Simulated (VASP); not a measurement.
# Yb3BP3: single point with PBE

Yb3BP3:

```
CELL_PARAMETERS angstrom
5.44476 0.00000 0.00000
0.00000 5.44476 0.00000
0.00000 0.00000 5.44476
ATOMIC_POSITIONS crystal
Yb 0.50000 0.50000 0.00000
Yb 0.00000 0.50000 0.50000
Yb 0.50000 0.00000 0.50000
B 0.50000 0.50000 0.50000
P 0.50000 0.00000 0.00000
P 0.00000 0.50000 0.00000
P 0.00000 0.00000 0.50000
```

The cell was generated, and may not be a known phase.

- Program: VASP 6.6.1
- Task: single point
- Functional: PBE
- Potentials or basis: VASP PAW PBE potentials, release 64 (Yb, B, P)
- Cutoff: 520 eV
- k mesh: 8 × 8 × 8
- Occupations: gaussian, width 0.1 eV
- Spin: no spin polarisation
- Dipole correction: no
- Further INCAR settings: ALGO = Normal; EDIFF = 1e-06; NBANDS = 54

```json
{"Pressure": "-0.1 GPa", "Band gap on the k mesh": "zero (bands 45 and 46 overlap by 1.06 eV)"}
```

Levels at points of the mesh, in eV from the Fermi level:
```
           k point  band 43  band 44  band 45  band 46  band 47  band 48
(0.00, 0.00, 0.00)     0.33     0.75     0.75     0.75     1.23     1.23
(0.50, 0.00, 0.00)    -0.41    -0.24     0.02     0.39     0.39     1.18
(0.50, 0.50, 0.00)    -0.40    -0.35    -0.35    -0.22    -0.16    -0.16
(0.50, 0.50, 0.50)    -0.46    -0.45    -0.31    -0.31    -0.31     0.66
```

Run time: 12 min on 1 thread of AMD EPYC 9R45 96-Core Processor (Zen 5), with other jobs on the host, peak memory 0.4 GiB.

Caveat: spin-orbit coupling is left out, which moves the levels of the heavy elements. Spin polarisation is off, so any magnetic state and its effect on volume and gap are missing.
